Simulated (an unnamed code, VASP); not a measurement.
WS2 in VASP and in the unnamed code

The input INCAR:

```
SYSTEM = WS2
PREC     = Accurate       ! precision mode
ENCUT    = 400            ! plane-wave cutoff, eV
EDIFF    = 1E-6           ! SCF threshold, eV
ISMEAR   = 0              ! smearing method
SIGMA    = 0.04           ! smearing width, eV
LREAL    = .False.        ! projectors in reciprocal space
LASPH    = .True.         ! aspherical terms in the spheres
NELM     = 120            ! most SCF steps
ALGO     = Normal         ! electronic algorithm
ISIF     = 2              ! what is computed and relaxed
LWAVE    = .False.        ! write WAVECAR
LCHARG   = .False.        ! write CHGCAR
LDIPOL   = .True.       
IDIPOL   = 3            
DIPOL    = 0.5 0.5 0.591
GGA      = PS             ! functional
IVDW     = 13             ! dispersion correction
NBANDS   = 49             ! bands
GGA_COMPAT= .False.      
NELMDL   = -8
```

Contents of KPOINTS:

```
regular mesh
0
Gamma
  9 9 1
  0 0 0
```

Contents of POSCAR:

```
WS2
1.0
    0.0000000285      5.4225970020      0.0000000000
   -4.6961067724     -2.7112984763      0.0000000000
    0.0000000000      0.0000000000     32.4420952091
S W
6 3
Direct
    0.8333333333      0.1666666667      0.5416383832
    0.5000000000      0.5000000000      0.5415285952
    0.1666666667      0.8333333333      0.5436412934
    0.8333333333      0.1666666667      0.6400615725
    0.5000000000      0.5000000000      0.6401569138
    0.1666666667      0.8333333333      0.6398956552
    0.1673556553      0.4995707382      0.5917022918
    0.8322150829      0.8326443447      0.5917022918
    0.5004292618      0.1677849171      0.5917022918
```

Input for the unnamed code:

```yaml
crystal:
  lattice:
    - [2.85e-08, 5.422597002, 0.0]
    - [-4.6961067724, -2.7112984763, 0.0]
    - [0.0, 0.0, 32.4420952091]
  atoms:
    - { symbol: S, position: [0.8333333333, 0.1666666667, 0.5416383832] }
    - { symbol: S, position: [0.5, 0.5, 0.5415285952] }
    - { symbol: S, position: [0.1666666667, 0.8333333333, 0.5436412934] }
    - { symbol: W, position: [0.1673556553, 0.4995707382, 0.5917022918] }
    - { symbol: W, position: [0.8322150829, 0.8326443447, 0.5917022918] }
    - { symbol: W, position: [0.5004292618, 0.1677849171, 0.5917022918] }
    - { symbol: S, position: [0.8333333333, 0.1666666667, 0.6400615725] }
    - { symbol: S, position: [0.5, 0.5, 0.6401569138] }
    - { symbol: S, position: [0.1666666667, 0.8333333333, 0.6398956552] }
basis:
  ecutwfc: 420
kpoints:
  mp_grid: { grid: [9, 9, 1] }
hamiltonian:
  xc: pbesol
  dispersion: d4
  pseudopotentials: { kind: paw, paw: { folder: soft_1 } }
scf:
  occupations: { method: gaussian, width: 0.04 }
  n_extra_bands: 9
  max_iter: 160
output:
  forces: true
  eigenvalues: true
efield:
  axis: 3
  dipole_correction: true
```

Alike in both runs: task single point; functional PBEsol; dispersion D4; k mesh 9 × 9 × 1; occupations gaussian, width 0.04 eV; no spin polarisation.

|  | VASP | unnamed code |
| --- | --- | --- |
| version | VASP 6.6.1 | unnamed code |
| potentials or method | VASP PAW PBE potentials, release 64 (S, W_sv), cutoff 400 eV | scalar-relativistic, plane waves, PAW |
| valence electrons in the cell | 78 | 78 |

```csv
,VASP,unnamed code,unnamed code less VASP
gap on the k mesh at the Fermi level (eV),1.96,1.96,0.000
least direct gap on the mesh (eV),2.05,2.04,-0.003
rms of the force components (eV/Å),0.311,0.314,+0.0036
```

VASP's potentials were made for PBE, not for PBEsol, and the unnamed code warns of the same on its side.

Neither program's run includes spin-orbit coupling.

Cost of the runs:

- unnamed code: 16 s of wall time on 4 threads of an Intel Xeon Platinum 8259CL (Skylake/Cascade Lake), started by `dft run input.yaml --threads 4 --pin off --max-ram 12288MiB --backend cpu --events-out ev --progress --plain --runs-dir out`.

Each time is that of a single run on a host shared with other jobs, which can slow it. A time includes anything else that the run computed. The unnamed code was a development build. These times show the scale of the cost.
